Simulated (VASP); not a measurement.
# Te2W (m.a) in VASP: single point with PBEsol+D3(BJ)

Aim: the single point of Te2W (m.a) with PBEsol+D3(BJ).

All numbers are computed with VASP 6.6.1; they aren't measurements. Logs are shortened: lines on timing, memory, paths and dates and some standing lists are left out, and cuts for length are marked.

### 1 The cell of the first run

The cell holds a slab with vacuum, 3 atoms: a = 3.484 Å, b = 3.484 Å, c = 23.240 Å, α = 90.00°, β = 90.00°, γ = 120.00°.

### 2 Single point, PBEsol+D3(BJ)

INCAR reads:

```
SYSTEM = Te2W
PREC = Accurate
ENCUT = 400
EDIFF = 1E-6
ISMEAR = 0
SIGMA = 0.04
LREAL = .False.
LASPH = .True.
NELM = 120
ALGO = Normal
ISIF = 2
LWAVE = .False.
LCHARG = .True.
LDIPOL = .True.
IDIPOL = 3
DIPOL = 0.5 0.5 0.406
GGA = PS
IVDW = 12
LELF = .True.
LVHAR = .True.
LVACPOTAV = .True.
NBANDS = 20
GGA_COMPAT = .False.
NELMDL = -8
```

KPOINTS reads:

```
regular mesh
0
Gamma
  12 12 1
  0 0 0
```

POSCAR reads:

```
Te2W
1.0
    3.4842955108      0.0000000000      0.0000000000
   -1.7421477554      3.0174884267      0.0000000000
    0.0000000000      0.0000000000     23.2400000000
Te W
2 1
Direct
    0.6666666667      0.3333333333      0.3284881088
    0.6666666667      0.3333333333      0.4843522002
    0.3333333333      0.6666666667      0.4062171800
```

Potentials or basis: VASP PAW PBE potentials, release 64 (Te, W_sv).

Launch:

```sh
> cat potpaw_PBE.64/Te/POTCAR potpaw_PBE.64/W_sv/POTCAR > POTCAR
> mpirun -np 1 vasp_std > vasp.out
```

OUTCAR:

```text
SYSTEM = Te2W
   PREC = Accurate
   ENCUT = 400
   EDIFF = 1E-6
   ISMEAR = 0
   LREAL = .False.
   LASPH = .True.
   NELM = 120
   ISIF = 2
   GGA = PS
   IVDW = 12
   NELMDL = -8
 IVDW          = 12

 ion  position               nearest neighbor table
   1  0.667  0.333  0.328-   3 2.70   3 2.70   3 2.70   2 3.62
   2  0.667  0.333  0.484-   3 2.71   3 2.71   3 2.71   1 3.62
   3  0.333  0.667  0.406-   1 2.70   1 2.70   1 2.70   2 2.71   2 2.71   2 2.71

  LATTYP: Found a hexagonal cell.
 ALAT       =     3.4842955108
 C/A-ratio  =     6.6699279461

  Lattice vectors:

 A1 = (   3.4842955108,   0.0000000000,   0.0000000000)
 A2 = (  -1.7421477554,   3.0174884267,   0.0000000000)
 A3 = (   0.0000000000,   0.0000000000,  23.2400000000)

Analysis of symmetry for initial positions (statically):
=====================================================================
 Subroutine PRICEL returns:
 Original cell was already a primitive cell.

 Routine SETGRP: Setting up the symmetry group for a
 hexagonal supercell.

 Subroutine GETGRP returns: Found  6 space group operations
 (whereof  6 operations were pure point group operations)
 out of a pool of 24 trial point group operations.

The static configuration has the point symmetry C_3v.

Analysis of symmetry for dynamics (positions and initial velocities):
=====================================================================
 Subroutine PRICEL returns:
 Original cell was already a primitive cell.

 Routine SETGRP: Setting up the symmetry group for a
 hexagonal supercell.

 Subroutine GETGRP returns: Found  6 space group operations
 (whereof  6 operations were pure point group operations)
 out of a pool of 24 trial point group operations.

The dynamic configuration has the point symmetry C_3v.

 Subroutine INISYM returns: Found  6 space group operations
 (whereof  6 operations are pure point group operations),
 and found     1 'primitive' translations

----------------------------------------------------------------------------------------

                                     Primitive cell

  volume of cell :     244.3412

  direct lattice vectors                    reciprocal lattice vectors
     3.484295511  0.000000000  0.000000000     0.287002063  0.165700718  0.000000000
    -1.742147755  3.017488427  0.000000000     0.000000000  0.331401437  0.000000000
[... 82 lines left out ...]
   LREAL  =      F    real-space projection
   EDIFFG = 0.1E-04   stopping-criterion for IOM
   NSW    =      0    number of steps for IOM
   IBRION =     -1    ionic relax: 0-MD 1-quasi-New 2-CG
   NFREE  =      0    steps in history (QN), initial steepest desc. (CG)
   ISIF   =      2    stress and relaxation
   ISYM   =      2    0-nonsym 1-usesym 2-fastsym
   POTIM  = 0.5000    time-step for ionic-motion
   TEBEG  =    0.0;   TEEND  =   0.0 temperature during run
   PSTRESS=    0.0 pullay stress
   NELECT =      26.0000    total number of electrons
   NUPDOWN=      -1.0000    fix difference up-down
   EMIN   =  10.00;   EMAX   =-10.00  energy-range for DOS
   EFERMI =   0.00;   METHOD = LEGACY
   ISMEAR =     0;   SIGMA  =   0.04  broadening in eV -4-tet -1-fermi 0-gaus
   EFERMI_NEDOS =   21; number of points for ismear=-14 and -15
   IALGO  =     38    algorithm
   IMIX   =      4    mixing-type and parameters
     AMIX     =   0.40;   BMIX     =  1.00
     AMIX_MAG =   1.60;   BMIX_MAG =  1.00
  volume/ion in A,a.u.               =      81.45       549.63
  Fermi-wavevector in a.u.,A,eV,Ry     =   0.775771  1.465995  8.188273  0.601821
  Thomas-Fermi vector in A             =   1.878109
   LORBIT       =      0    0 simple, 1 ext, 2 COOP (PROOUT), +10 PAW based schemes
   GGA     = PS    functional components
   LHFCALC =     F    Hartree Fock is set to
   AEXX    =    0.0000 exact exchange contribution
   IVDW    =    12    specifies the selected vdW correction
   LEPSILON=     F    determine dielectric tensor
   LRPA    =     F    only Hartree local field effects (RPA)
 non-spin polarized calculation
 Gauss-broadening in eV      SIGMA  =   0.04
  energy-cutoff  :      400.00
  volume of cell :      244.34
 maximum number of plane-waves:      4469
 NGX is ok and might be reduce to    24
   NGX = 11   NGY = 11   NGZ = 75

 dipolmoment           0.000000      0.000000      0.000111 electrons x Angstroem

 number of electron      25.9999997 magnetization

 dipolmoment           0.000000      0.000000     -0.000699 electrons x Angstroem

 Free energy of the ion-electron system (eV)
  ---------------------------------------------------
  ext. energy  EPLUGINS =         0.00000000
  ---------------------------------------------------
  free energy    TOTEN  =       -21.03441498 eV

  energy without entropy =      -21.03441498  energy(sigma->0) =      -21.03441498

 E-fermi :  -0.6535     XC(G=0):  -3.7049

 val. band max:       -0.9085527882   @ k =   0.3333   0.3333   0.0000
 cond. band min:       0.3220683694   @ k =   0.3333   0.3333   0.0000
 fundamental gap:      1.2306211576
 Fermi energy:        -0.6534639064

 k-point     1 :       0.0000    0.0000    0.0000
  band No.  band energies     occupation
      1     -74.7205      2.00000
      2     -38.9739      2.00000
      3     -38.8870      2.00000
      4     -38.8870      2.00000
      5     -14.1782      2.00000
      6     -12.9639      2.00000
[... 426 lines left out ...]
     19       4.1686      0.00000
     20       6.2050      0.00000

------------------------ aborting loop because EDIFF is reached ----------------------------------------

 Edisp (eV)   -1.06262

 E8    (eV) :    -0.7649

  FORCE on cell =-STRESS in cart. coord.  units (eV):
  Direction    XX          YY          ZZ          XY          YZ          ZX
  --------------------------------------------------------------------------------------
  -------------------------------------------------------------------------------------
  Total      -0.71090    -0.71090     0.04385     0.00000     0.00000    -0.00000
  in kB      -4.66148    -4.66148     0.28753     0.00000     0.00000    -0.00000
  external pressure =       -3.01 kB  Pullay stress =        0.00 kB

 VOLUME and BASIS-vectors are now :
 -----------------------------------------------------------------------------
  energy-cutoff  :      400.00
  volume of cell :      244.34
      direct lattice vectors                 reciprocal lattice vectors
     3.484295511  0.000000000  0.000000000     0.287002063  0.165700718  0.000000000
    -1.742147755  3.017488427  0.000000000     0.000000000  0.331401437  0.000000000
     0.000000000  0.000000000 23.240000000     0.000000000  0.000000000  0.043029260

 POSITION                                       TOTAL-FORCE (eV/Angst)
 -----------------------------------------------------------------------------------
      1.74215      1.00583      7.63406        -0.000000     -0.000000     -0.076857
      1.74215      1.00583     11.25635        -0.000000      0.000000     -0.039149
     -0.00000      2.01166      9.44049         0.000000      0.000000      0.116006
 -----------------------------------------------------------------------------------
    total drift:                                0.000000     -0.000000      0.000026

  FREE ENERGIE OF THE ION-ELECTRON SYSTEM (eV)
  ---------------------------------------------------
  free  energy   TOTEN  =       -22.0970378881 eV

  energy  without entropy=      -22.0970378881  energy(sigma->0) =      -22.09703789

 vacuum level on the upper side and lower side of the slab         3.841         3.853
```

OSZICAR:

```text
N       E                     dE             d eps       ncg     rms          rms(c)
DAV:   1     0.140875502864E+03    0.14088E+03   -0.11650E+04   920   0.820E+02
DAV:   2    -0.101621467076E+02   -0.15104E+03   -0.14741E+03  1044   0.198E+02
DAV:   3    -0.215097063868E+02   -0.11348E+02   -0.11259E+02  1044   0.522E+01
[... 16 lines left out ...]
DAV:  20    -0.210343779706E+02   -0.71762E-04   -0.34446E-06   868   0.679E-03    0.457E-03
DAV:  21    -0.210343965762E+02   -0.18606E-04   -0.39442E-07   792   0.287E-03    0.259E-03
DAV:  22    -0.210344111935E+02   -0.14617E-04   -0.28922E-07   772   0.164E-03    0.132E-03
DAV:  23    -0.210344140964E+02   -0.29029E-05   -0.46576E-08   688   0.706E-04    0.756E-04
DAV:  24    -0.210344149792E+02   -0.88276E-06   -0.10824E-08   552   0.349E-04
   1 F= -.22097038E+02 E0= -.22097038E+02  d E =-.682099E-21
```

stdout:

```text
POSCAR found type information on POSCAR TeW
 POSCAR found :  2 types and       3 ions
 scaLAPACK will be used
 -----------------------------------------------------------------------------
|                                                                             |
[... 23 lines left out ...]
|     field-free region was found. Please increase the size of  your cell     |
|     in the dimension of the dipole correction to obtain accurate            |
|     workfunction values.                                                    |
|                                                                             |
 -----------------------------------------------------------------------------
```

It took 96 s on 1 thread of Intel Xeon Platinum 8488C (Sapphire Rapids), shared host; peak memory 0.31 GiB.

What came out:

| Quantity | Value |
| --- | --- |
| Free energy | -22.0970 eV |
| Largest force | 0.116 eV/Å |
| Band gap on the k mesh | 1.23 eV, direct |
| Dispersion energy per atom | -0.354 eV |

Forces on the atoms (eV/Å):
```
Te   0.000  0.000 -0.077
Te   0.000  0.000 -0.039
W    0.000  0.000  0.116
```

Levels at points of the mesh, in eV from the valence-band top:
```csv
k point,band 9,band 10,band 11,band 12,band 13,band 14,band 15,band 16,band 17,band 18
"(0.00, 0.00, 0.00)",-1.79,-1.79,-0.83,-0.83,-0.64,3.31,3.31,3.61,3.61,4.06
"(0.50, 0.00, 0.00)",-3.68,-2.47,-1.88,-1.03,-0.38,1.91,2.17,3.02,3.51,4.14
```

Caveat: the PAW data sets were made with another functional, which shifts forces and pressure a little; spin-orbit coupling is left out, which moves the levels of the heavy elements.
